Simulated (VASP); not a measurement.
# ZrTaZn4 (F-43m) in VASP: notebook, part 2 of 2

VASP 6.6.1. Earlier steps stand in the parts before.

### 3 Relaxation of cell and atoms, PBE

INCAR

```
PREC = Accurate
ENCUT = 600
EDIFF = 1E-6
ISMEAR = 0
SIGMA = 0.1
LREAL = F
LASPH = T
NELM = 60
ALGO = Fast
ISIF = 3
LWAVE = F
LCHARG = F
GGA = PE
IBRION = 2
NSW = 100
EDIFFG = -0.01
```

KPOINTS

```
Automatic mesh
0
Gamma
  10 10 10
```

POSCAR

```
ZrTaZn4
1.0
    0.0000000000      3.6256146243      3.6256146243
    3.6256146243      0.0000000000      3.6256146243
    3.6256146243      3.6256146243      0.0000000000
Zr Ta Zn
1 1 4
Direct
    0.7500000000      0.7500000000      0.7500000000
    0.0000000000      0.0000000000      0.0000000000
    0.8762115338      0.3745961554      0.3745961554
    0.3745961554      0.3745961554      0.3745961554
    0.3745961554      0.8762115338      0.3745961554
    0.3745961554      0.3745961554      0.8762115338
```

Potentials or basis: VASP PAW PBE potentials, release 64 (Zr_sv, Ta_pv, Zn).

On the command line:

```sh
> cat potpaw_PBE.64/Zr_sv/POTCAR potpaw_PBE.64/Ta_pv/POTCAR potpaw_PBE.64/Zn/POTCAR > POTCAR
> mpirun -np 1 vasp_std > vasp.out
```

OUTCAR:

```text
PREC = Accurate
   ENCUT = 600
   EDIFF = 1E-6
   ISMEAR = 0
   LREAL = F
   LASPH = T
   NELM = 60
   ISIF = 3
   GGA = PE
   IBRION = 2
   NSW = 100
   EDIFFG = -0.01

 ion  position               nearest neighbor table
   1  0.750  0.750  0.750-   4 3.01   5 3.01   6 3.01   3 3.01   4 3.01   6 3.01   3 3.01   4 3.01
                             5 3.01   3 3.01   5 3.01   6 3.01   2 3.14   2 3.14   2 3.14   2 3.14
   2  0.000  0.000  0.000-   3 3.01   5 3.01   6 3.01   3 3.01   4 3.01   5 3.01   3 3.01   4 3.01
                             6 3.01   4 3.01   5 3.01   6 3.01   1 3.14   1 3.14   1 3.14   1 3.14
   3  0.876  0.375  0.375-   4 2.56   5 2.56   6 2.56   5 2.57   6 2.57   4 2.57   2 3.01   2 3.01
                             2 3.01   1 3.01   1 3.01   1 3.01
   4  0.375  0.375  0.375-   3 2.56   5 2.56   6 2.56   3 2.57   5 2.57   6 2.57   2 3.01   2 3.01
                             2 3.01   1 3.01   1 3.01   1 3.01
   5  0.375  0.876  0.375-   3 2.56   4 2.56   6 2.56   3 2.57   6 2.57   4 2.57   2 3.01   2 3.01
                             2 3.01   1 3.01   1 3.01   1 3.01
   6  0.375  0.375  0.876-   3 2.56   4 2.56   5 2.56   5 2.57   3 2.57   4 2.57   2 3.01   2 3.01
                             2 3.01   1 3.01   1 3.01   1 3.01

  LATTYP: Found a face centered cubic cell.
 ALAT       =     7.2512292486

  Lattice vectors:

 A1 = (   0.0000000000,   3.6256146243,   3.6256146243)
 A2 = (   3.6256146243,   0.0000000000,   3.6256146243)
 A3 = (   3.6256146243,   3.6256146243,   0.0000000000)

Analysis of symmetry for initial positions (statically):
=====================================================================
 Subroutine PRICEL returns:
 Original cell was already a primitive cell.

 Routine SETGRP: Setting up the symmetry group for a
 face centered cubic supercell.

 Subroutine GETGRP returns: Found 24 space group operations
 (whereof 24 operations were pure point group operations)
 out of a pool of 48 trial point group operations.

The static configuration has the point symmetry T_d .

Analysis of symmetry for dynamics (positions and initial velocities):
=====================================================================
 Subroutine PRICEL returns:
[... 150 lines left out ...]
 RMM-DIIS sequential band-by-band and
 Gauss-broadening in eV      SIGMA  =   0.10
  energy-cutoff  :      600.00
  volume of cell :       95.32
 maximum number of plane-waves:      3218
 NGX is ok and might be reduce to    42

--------------------------------------- Ionic step        1  -------------------------------------------

 number of electron      70.9999991 magnetization

 Free energy of the ion-electron system (eV)
  ---------------------------------------------------
  ext. energy  EPLUGINS =         0.00000000
  ---------------------------------------------------
  free energy    TOTEN  =       -25.71542023 eV

  energy without entropy =      -25.68522539  energy(sigma->0) =      -25.70032281

------------------------ aborting loop because EDIFF is reached ----------------------------------------

  FORCE on cell =-STRESS in cart. coord.  units (eV):
  Direction    XX          YY          ZZ          XY          YZ          ZX
  --------------------------------------------------------------------------------------
  -------------------------------------------------------------------------------------
  Total        0.1529294      0.1529294      0.1529294      0.0000000      0.0000000     -0.0000000
  in kB        2.5705544      2.5705544      2.5705544      0.0000000      0.0000000     -0.0000000
  external PRESSURE =       2.5705544 kB  Pullay stress =       0.0000000 kB
[... 67 lines left out ...]
--------------------------------------- Ionic step        3  -------------------------------------------

 number of electron      70.9999992 magnetization

 Free energy of the ion-electron system (eV)
  ---------------------------------------------------
  ext. energy  EPLUGINS =         0.00000000
  ---------------------------------------------------
  free energy    TOTEN  =       -25.71559503 eV

  energy without entropy =      -25.68544934  energy(sigma->0) =      -25.70052219

 E-fermi :   4.9307     XC(G=0): -12.0206

 val. band max:        4.9255672141   @ k =   0.5000   0.4000   0.1000
 cond. band min:       4.9451756207   @ k =  -0.3000   0.3000   0.1000
 fundamental gap:      0.0196084065
 Fermi energy:         4.9307042001

 k-point     1 :       0.0000    0.0000    0.0000
  band No.  band energies     occupation
      1     -43.3733      2.00000
      2     -29.2906      2.00000
      3     -29.2906      2.00000
      4     -29.2906      2.00000
      5     -21.4348      2.00000
      6     -21.4348      2.00000
[... 1069 lines left out ...]
     41       8.0235      0.00000
     42       8.6269      0.00000

 [... further k-points ...]

------------------------ aborting loop because EDIFF is reached ----------------------------------------

  FORCE on cell =-STRESS in cart. coord.  units (eV):
  Direction    XX          YY          ZZ          XY          YZ          ZX
  --------------------------------------------------------------------------------------
  -------------------------------------------------------------------------------------
  Total       -0.0021894     -0.0021894     -0.0021894      0.0000000      0.0000000     -0.0000000
  in kB       -0.0367219     -0.0367219     -0.0367219      0.0000000      0.0000000     -0.0000000
  external PRESSURE =      -0.0367219 kB  Pullay stress =       0.0000000 kB
[... 21 lines left out ...]
  FREE ENERGIE OF THE ION-ELECTRON SYSTEM (eV)
  ---------------------------------------------------
  free  energy   TOTEN  =       -25.7155950294 eV

  energy  without entropy=      -25.6854493444  energy(sigma->0) =      -25.70052219

 reached required accuracy - stopping structural energy minimisation
```

Run time: 5.9 min. Hardware: 1 thread of AMD EPYC 9R45 (Zen 5), shared host; peak memory 0.38 GiB.

What came out:

| Quantity | Value |
| --- | --- |
| Free energy | -25.7156 eV |
| Relaxed volume | 15.92 Å³/atom |
| Relaxed cell | a = 5.131 Å, b = 5.131 Å, c = 5.131 Å, α = 60.00°, β = 60.00°, γ = 60.00° |
| Space group after relaxing (to 0.1 Å) | F-43m (No. 216) |
| Energy gained by relaxing | 0.0 meV/atom |
| Ionic steps | 3 |
| Pressure after relaxing | 0.0 GPa |
| Band gap on the k mesh | zero (an odd number of electrons rules out a gap without spin polarisation) |

Step by step:
```csv
step,energy change (eV),largest force (eV/Å),pressure (GPa),volume (Å³)
1,0.0000,0.0022,0.26,95.32
2,-0.0001,0.0008,-0.21,95.67
3,-0.0002,0.0005,0.00,95.52
```

Final structure:
```cif
data_structure
_symmetry_space_group_name_H-M 'P 1'
_symmetry_Int_Tables_number 1
_cell_length_a 5.1311
_cell_length_b 5.1311
_cell_length_c 5.1311
_cell_angle_alpha 60.000
_cell_angle_beta 60.000
_cell_angle_gamma 60.000
_cell_volume 95.52
loop_
_atom_site_label
_atom_site_type_symbol
_atom_site_fract_x
_atom_site_fract_y
_atom_site_fract_z
_atom_site_occupancy
Zr1 Zr 0.75000 0.75000 0.75000 1
Ta1 Ta 0.00000 0.00000 0.00000 1
Zn1 Zn 0.87620 0.37460 0.37460 1
Zn2 Zn 0.37460 0.37460 0.37460 1
Zn3 Zn 0.37460 0.87620 0.37460 1
Zn4 Zn 0.37460 0.37460 0.87620 1
```

Caveat: spin-orbit coupling is left out, which moves the levels of the heavy elements.
